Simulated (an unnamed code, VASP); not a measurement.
# YAl7N8 in VASP and in the unnamed code

```
Y Al N
1.0
     3.41160    0.00000    4.28339
     3.41160    0.00000   -4.28339
    -3.41160    5.96816    0.00000
Y Al N
1 7 8
Cartesian
  0.0000 2.0297 0.0000
  -1.6704 4.9847 0.0000
  3.4116 1.9410 0.0000
  1.6704 4.9847 0.0000
  1.7058 0.9381 -2.1417
  1.7058 0.9381 2.1417
  0.0000 4.0235 -2.2231
  0.0000 4.0235 2.2231
  3.4116 2.0041 -2.0084
  3.4116 2.0041 2.0084
  1.7058 4.9625 -2.1417
  1.7058 4.9625 2.1417
  1.8324 0.8831 0.0000
  0.0000 4.1703 0.0000
  4.9908 0.8831 0.0000
  3.4116 4.0122 0.0000
```

Alike in both runs: functional PBE; k mesh 4 × 4 × 4; occupations gaussian, width 0.1 eV; no spin polarisation.

The unnamed code relaxed the structure, and its values are those at the end. VASP's run is a single point on that final structure, the one shown.

```csv
,VASP,unnamed code
version,VASP 6.6.1,unnamed code
potentials or method,"VASP PAW PBE potentials, release 64 (Y_sv, Al, N)","scalar-relativistic, plane waves, PAW"
plane-wave cutoff (eV),600,420
valence electrons in the cell,72,72
```

VASP gave:

```
gap on the k mesh at the Fermi level (eV) : 2.48
least direct gap on the mesh (eV)         : 2.48
pressure (GPa)                            : -0.5
rms of the force components (eV/Å)        : 0.009
```

Task: Estimate the unnamed code's values.

Result: gap on the k mesh at the Fermi level (eV): 2.47; least direct gap on the mesh (eV): 2.47; pressure (GPa): -0.1; rms of the force components (eV/Å): 0.009.

Cost of the runs:

- unnamed code: 33 s of wall time on 8 threads of an Intel Xeon Platinum 8259CL (Skylake/Cascade Lake), started by `dft run input.yaml --threads 8 --pin off --max-ram 22528MiB --backend cpu --events-out ev --progress --plain --runs-dir out`.

Each time is that of a single run on a host shared with other jobs, which can slow it. The unnamed code's time covers its whole relaxation, of 10 steps. The unnamed code was a development build. These times show the scale of the cost.
